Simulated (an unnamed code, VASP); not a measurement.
Ta in VASP and in the unnamed code

```xyz
4
Lattice="2.8731 0.0000 0.0000 -1.4365 2.4881 0.0000 0.0000 0.0000 9.7984" Properties=species:S:1:pos:R:3 pbc="T T T"
Ta    1.4365    2.4881    9.7984
Ta    1.4365    2.4881    4.8992
Ta    0.0000    1.6588    2.4496
Ta    1.4365    0.8294    7.3488
```

Alike in both runs: task single point; functional revPBE; k mesh 14 × 14 × 4; occupations fermi-dirac, width 0.1 eV; no spin polarisation.

```csv
,VASP,unnamed code
version,VASP 6.6.1,unnamed code
potentials or method,"VASP PAW PBE potentials, release 64 (Ta_pv)","plane waves (420 eV) with PAW, scalar-relativistic"
plane-wave cutoff (eV),520,420
valence electrons in the cell,44,52
```

The unnamed code gave:

| Property | Result |
| --- | --- |
| pressure (GPa) | 18.0 |
| traceless stress, the component that is largest in VASP (GPa) | 0.17 |

Task: What did VASP give for the same quantities?

Result: Pressure (GPa): 18.1; traceless stress, the component that is largest in VASP (GPa): 0.17.

VASP's potentials were made for PBE, not for revPBE. The functional is the same, so the differences come from potentials, cutoffs and numerics. VASP's potentials hold 44 valence electrons a cell and the unnamed code's 52, so a difference there can come from the potentials and not from the codes.

Spin-orbit coupling is off throughout.
